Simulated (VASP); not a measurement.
# Ir (P6_3/mmc) in VASP: a series of runs, part 2 of 2

VASP 6.6.1. Earlier steps stand in the parts before.

### 3 Relaxation of cell and atoms, PBEsol

This run uses another cell than the first one, of 27.85 Å³/atom.

Input file INCAR:

```
SYSTEM = Ir
ALGO = Fast
EDIFF = 1E-7
EDIFFG = -0.05
ENCUT = 600
GGA = PS
IBRION = 2
ISIF = 3
ISMEAR = 0
LASPH = .TRUE.
LCHARG = .FALSE.
LREAL = .FALSE.
LWAVE = .FALSE.
NELM = 60
NSW = 80
PREC = Accurate
SIGMA = 0.1
```

Input file KPOINTS:

```
k-points
0
G
  6 6 4
  0 0 0
```

Input file POSCAR:

```
Ir
1.0
    3.3746075418      0.0000000000      0.0000000000
   -1.6873037709      2.9224958591      0.0000000000
    0.0000000000      0.0000000000      5.6470582959
Ir
2
Direct
    0.3333333333      0.6666666667      0.2500000000
    0.6666666667      0.3333333333      0.7500000000
```

Potentials or basis: VASP PAW PBE potentials, release 64 (Ir).

The run is started by

```
$ cat potpaw_PBE.64/Ir/POTCAR > POTCAR
$ mpirun -np 1 vasp_std > vasp.out
```

OUTCAR:

```text
SYSTEM = Ir
   EDIFF = 1E-7
   EDIFFG = -0.05
   ENCUT = 600
   GGA = PS
   IBRION = 2
   ISIF = 3
   ISMEAR = 0
   LASPH = .TRUE.
   LREAL = .FALSE.
   NELM = 60
   NSW = 80
   PREC = Accurate

 ion  position               nearest neighbor table
   1  0.333  0.667  0.250-
   2  0.667  0.333  0.750-

  LATTYP: Found a hexagonal cell.
 ALAT       =     3.3746075418
 C/A-ratio  =     1.6733970472

  Lattice vectors:

 A1 = (   3.3746075418,   0.0000000000,   0.0000000000)
 A2 = (  -1.6873037709,   2.9224958591,   0.0000000000)
 A3 = (   0.0000000000,   0.0000000000,   5.6470582959)

Analysis of symmetry for initial positions (statically):
=====================================================================
 Subroutine PRICEL returns:
 Original cell was already a primitive cell.

 Routine SETGRP: Setting up the symmetry group for a
 hexagonal supercell.

 Subroutine GETGRP returns: Found 24 space group operations
 (whereof 12 operations were pure point group operations)
 out of a pool of 24 trial point group operations.

The static configuration has the point symmetry D_3d.
 The point group associated with its full space group is D_6h.

Analysis of symmetry for dynamics (positions and initial velocities):
=====================================================================
 Subroutine PRICEL returns:
 Original cell was already a primitive cell.

 Routine SETGRP: Setting up the symmetry group for a
 hexagonal supercell.

 Subroutine GETGRP returns: Found 24 space group operations
 (whereof 12 operations were pure point group operations)
 out of a pool of 24 trial point group operations.

The dynamic configuration has the point symmetry D_3d.
 The point group associated with its full space group is D_6h.

 Subroutine INISYM returns: Found 24 space group operations
 (whereof 12 operations are pure point group operations),
 and found     1 'primitive' translations

----------------------------------------------------------------------------------------

                                     Primitive cell

  volume of cell :      55.6929

  direct lattice vectors                    reciprocal lattice vectors
     3.374607542  0.000000000  0.000000000     0.296330755  0.171086641  0.000000000
    -1.687303771  2.922495859  0.000000000     0.000000000  0.342173282  0.000000000
     0.000000000  0.000000000  5.647058296     0.000000000  0.000000000  0.177083350

  length of vectors
     3.374607542  3.374607542  5.647058296     0.342173282  0.342173282  0.177083350

  position of ions in fractional coordinates (direct lattice)
     0.333333333  0.666666667  0.250000000
     0.666666667  0.333333333  0.750000000

  ion indices of the primitive-cell ions
   primitive index   ion index
                 1           1
                 2           2

----------------------------------------------------------------------------------------

 KPOINTS: k-points

Automatic generation of k-mesh.
 Grid dimensions read from file:
 generate k-points for:    6    6    4

 Generating k-lattice:

  Cartesian coordinates                     Fractional coordinates (reciprocal lattice)
     0.049388459  0.028514440  0.000000000     0.166666667  0.000000000  0.000000000
     0.000000000  0.057028880  0.000000000     0.000000000  0.166666667  0.000000000
     0.000000000  0.000000000  0.044270837     0.000000000  0.000000000  0.250000000

  Length of vectors
     0.057028880  0.057028880  0.044270837

  Shift w.r.t. Gamma in fractional coordinates (k-lattice)
     0.000000000  0.000000000  0.000000000

 Subroutine IBZKPT returns following result:
 ===========================================

 Found     21 irreducible k-points:

 Following reciprocal coordinates:
            Coordinates               Weight
  0.000000  0.000000  0.000000      1.000000
  0.166667  0.000000  0.000000      6.000000
  0.333333  0.000000  0.000000      6.000000
  0.500000  0.000000  0.000000      3.000000
  0.166667  0.166667  0.000000      6.000000
  0.333333  0.166667  0.000000     12.000000
[... 13 lines left out ...]
  0.333333  0.166667  0.500000     12.000000
  0.333333  0.333333  0.500000      2.000000
   k-points           NKPTS =     21   k-points in BZ     NKDIM =     21   number of bands    NBANDS=     13
   number of dos      NEDOS =    301   number of ions     NIONS =      2
   total plane-waves  NPLWV =  37632
   dimension x,y,z NGX =    28 NGY =   28 NGZ =   48
   dimension x,y,z NGXF=    56 NGYF=   56 NGZF=   96
   ions per type =               2
   NGX,Y,Z   is equivalent  to a cutoff of  13.79, 13.79, 14.13 a.u.
   NGXF,Y,Z  is equivalent  to a cutoff of  27.59, 27.59, 28.26 a.u.
 SYSTEM =  Ir
   PREC   = accura    normal or accurate (medium, high low for compatibility)
   ISTART =      0    job   : 0-new  1-cont  2-samecut
   ICHARG =      2    charge: 1-file 2-atom 10-const
   ISPIN  =      1    spin polarized calculation?
   LNONCOLLINEAR =      F non collinear calculations
   LSORBIT =      F    spin-orbit coupling
   LASPH  =      T    aspherical Exc in radial PAW
   ENCUT  =  600.0 eV  44.10 Ry    6.64 a.u.   6.74  6.74 11.28*2*pi/ulx,y,z
   NELM   =     60;   NELMIN=  2; NELMDL= -5     # of ELM steps
   EDIFF  = 0.1E-06   stopping-criterion for ELM
   LREAL  =      F    real-space projection
   EDIFFG = -.5E-01   stopping-criterion for IOM
   NSW    =     80    number of steps for IOM
   IBRION =      2    ionic relax: 0-MD 1-quasi-New 2-CG
   NFREE  =      1    steps in history (QN), initial steepest desc. (CG)
   ISIF   =      3    stress and relaxation
   ISYM   =      2    0-nonsym 1-usesym 2-fastsym
   POTIM  = 0.5000    time-step for ionic-motion
   TEBEG  =    0.0;   TEEND  =   0.0 temperature during run
   PSTRESS=    0.0 pullay stress
   NELECT =      18.0000    total number of electrons
   NUPDOWN=      -1.0000    fix difference up-down
   EMIN   =  10.00;   EMAX   =-10.00  energy-range for DOS
   EFERMI =   0.00;   METHOD = LEGACY
   ISMEAR =     0;   SIGMA  =   0.10  broadening in eV -4-tet -1-fermi 0-gaus
   EFERMI_NEDOS =   21; number of points for ismear=-14 and -15
   IALGO  =     68    algorithm
   IMIX   =      4    mixing-type and parameters
     AMIX     =   0.40;   BMIX     =  1.00
     AMIX_MAG =   1.60;   BMIX_MAG =  1.00
  volume/ion in A,a.u.               =      27.85       187.92
  Fermi-wavevector in a.u.,A,eV,Ry     =   1.123481  2.123072 17.173413  1.262210
  Thomas-Fermi vector in A             =   2.260148
   LORBIT       =      0    0 simple, 1 ext, 2 COOP (PROOUT), +10 PAW based schemes
   GGA     = PS    functional components
   LHFCALC =     F    Hartree Fock is set to
   AEXX    =    0.0000 exact exchange contribution
   IVDW    =     0    specifies the selected vdW correction
   LEPSILON=     F    determine dielectric tensor
   LRPA    =     F    only Hartree local field effects (RPA)
 conjugate gradient relaxation of ions
 non-spin polarized calculation
 RMM-DIIS sequential band-by-band and
 Gauss-broadening in eV      SIGMA  =   0.10
  energy-cutoff  :      600.00
  volume of cell :       55.69
 maximum number of plane-waves:      1882
 NGX is ok and might be reduce to    28
   NGX = 13   NGY = 13   NGZ = 23

--------------------------------------- Ionic step        1  -------------------------------------------

 number of electron      18.0000000 magnetization

 Free energy of the ion-electron system (eV)
  ---------------------------------------------------
  ext. energy  EPLUGINS =         0.00000000
  ---------------------------------------------------
  free energy    TOTEN  =       -11.85540432 eV

  energy without entropy =      -11.81245459  energy(sigma->0) =      -11.83392946

------------------------ aborting loop because EDIFF is reached ----------------------------------------

  FORCE on cell =-STRESS in cart. coord.  units (eV):
  Direction    XX          YY          ZZ          XY          YZ          ZX
  --------------------------------------------------------------------------------------
  -------------------------------------------------------------------------------------
  Total      -14.2922346    -14.2922346    -14.5136698     -0.0000000      0.0000000      0.0000000
  in kB     -411.1603918   -411.1603918   -417.5306594     -0.0000000      0.0000000      0.0000000
  external PRESSURE =    -413.2838143 kB  Pullay stress =       0.0000000 kB
[... 766 lines left out ...]
  band No.  band energies     occupation
      1       3.5589      2.00000
      2       3.5589      2.00000
      3       4.4139      2.00000
      4       4.4139      2.00000
      5       5.6654      2.00000
      6       5.6654      2.00000
      7       7.3625      2.00000
      8       7.3625      2.00000
      9       9.7763      0.00000
     10       9.7763      0.00000
     11      16.2861      0.00000
     12      16.9707      0.00000
     13      16.9707      0.00000

[... ionic steps 4 to 11 ...]

--------------------------------------- Ionic step       12  -------------------------------------------

 number of electron      18.0000000 magnetization

------------------------ aborting loop because EDIFF is reached ----------------------------------------
[... 67 lines left out ...]
--------------------------------------- Ionic step       14  -------------------------------------------

 number of electron      18.0000000 magnetization

 Free energy of the ion-electron system (eV)
  ---------------------------------------------------
  ext. energy  EPLUGINS =         0.00000000
  ---------------------------------------------------
  free energy    TOTEN  =       -19.47501027 eV

  energy without entropy =      -19.46447134  energy(sigma->0) =      -19.46974080

 E-fermi :  10.2025     XC(G=0): -14.1017

 val. band max:       10.1431005445   @ k =   0.3333   0.1667   0.2500
 cond. band min:      10.3148293242   @ k =   0.1667   0.0000   0.5000
 fundamental gap:      0.1717287796
 Fermi energy:        10.2024908194
[... 363 lines left out ...]
  FREE ENERGIE OF THE ION-ELECTRON SYSTEM (eV)
  ---------------------------------------------------
  free  energy   TOTEN  =       -19.4750102660 eV

  energy  without entropy=      -19.4644713351  energy(sigma->0) =      -19.46974080

 reached required accuracy - stopping structural energy minimisation
```

OSZICAR:

```text
N       E                     dE             d eps       ncg     rms          rms(c)
DAV:   1     0.134936337557E+03    0.13494E+03   -0.83031E+03   546   0.139E+03
DAV:   2    -0.270382024214E+01   -0.13764E+03   -0.12620E+03   566   0.326E+02
DAV:   3    -0.126930697855E+02   -0.99892E+01   -0.87583E+01   713   0.795E+01
[... 199 lines left out ...]
RMM:   2    -0.194751669149E+02    0.50764E-03   -0.54962E-04   546   0.233E-01    0.621E-02
RMM:   3    -0.194750072465E+02    0.15967E-03   -0.28936E-04   548   0.137E-01    0.105E-02
RMM:   4    -0.194750099288E+02   -0.26823E-05   -0.37191E-05   553   0.587E-02    0.570E-03
RMM:   5    -0.194750101672E+02   -0.23838E-06   -0.46124E-06   559   0.207E-02    0.255E-03
RMM:   6    -0.194750102660E+02   -0.98771E-07   -0.87444E-07   480   0.969E-03
  14 F= -.19475010E+02 E0= -.19469741E+02  d E =-.117669E-03
```

CONTCAR:

```text
Ir
   1.00000000000000
     2.7344977566303696   -0.0000000000000000   -0.0000000000000000
    -1.3672488783151848    2.3681445238731671   -0.0000000000000000
     0.0000000000000000    0.0000000000000000    4.3691600339744463
  Ir
     2
Direct
     0.3333333332999970    0.6666666667000030    0.2500000000000000
     0.6666666667000030    0.3333333332999970    0.7500000000000000

  0.00000000E+00  0.00000000E+00  0.00000000E+00
  0.00000000E+00  0.00000000E+00  0.00000000E+00
```

It took 4.1 min on 1 thread of Intel Xeon Platinum 8488C (Sapphire Rapids), shared host; peak memory 0.22 GiB.

Results:

```yaml
Free_energy: -19.4750 eV
Relaxed_volume: 14.15 Å³/atom
Relaxed_cell: a = 2.734 Å, b = 2.734 Å, c = 4.369 Å, α = 90.00°, β = 90.00°, γ = 120.00°
Space_group_after_relaxing_to_0.1_Å: P6_3/mmc (No. 194)
Pressure_after_relaxing: 0.1 GPa
Band_gap_on_the_k_mesh: zero (bands 9 and 10 overlap by 3.38 eV)
```

Final structure:
```xyz
2
Lattice="2.7345 0.0000 0.0000 -1.3672 2.3681 0.0000 0.0000 0.0000 4.3692" Properties=species:S:1:pos:R:3 pbc="T T T"
Ir    0.0000    1.5788    1.0923
Ir    1.3672    0.7894    3.2769
```

Caveat: the volume moved by over 15 % at a fixed basis, so the end points are rough; the PAW data sets were made with another functional, which shifts forces and pressure a little; spin-orbit coupling is left out, which moves the levels of the heavy elements.
